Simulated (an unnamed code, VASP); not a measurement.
# One calculation of NbSeS, two programs

```
CELL_PARAMETERS angstrom
3.51246 0.00000 0.00000
-1.75623 3.04188 0.00000
0.00000 0.00000 32.00000
ATOMIC_POSITIONS crystal
Nb 0.00000 0.00000 0.50253
S 0.33333 0.66667 0.54805
Se 0.33333 0.66667 0.44941
```

Change from the starting cell: biaxial strain +0.040, atoms relaxed.

Alike in both runs: functional PBE; dispersion D3(BJ); k mesh 15 × 15 × 1; occupations gaussian, width 0.1 eV; no spin polarisation.

The unnamed code relaxed the structure, and its values are those at the end. VASP's run is a single point on that final structure, the one shown.

```csv
,VASP,unnamed code
version,VASP 6.6.1,unnamed code
potentials or method,"VASP PAW PBE potentials, release 64 (Nb_sv, S, Se), cutoff 400 eV","scalar-relativistic, plane waves, PAW"
valence electrons in the cell,25,35
```

|  | VASP | unnamed code | unnamed code less VASP |
| --- | --- | --- | --- |
| gap on the k mesh at the Fermi level (eV) | none | none | - |
| rms of the force components (eV/Å) | 0.005 | 0.000 | -0.0044 |
| work function, face that differs most (eV) | 5.90 | 5.91 | +0.013 |

A gap of «none» marks a metal or a gap that the smearing closes. VASP's potentials hold 25 valence electrons a cell and the unnamed code's 35, so a difference there can come from the potentials and not from the codes. The unnamed code's warnings: stress scf threshold loose.
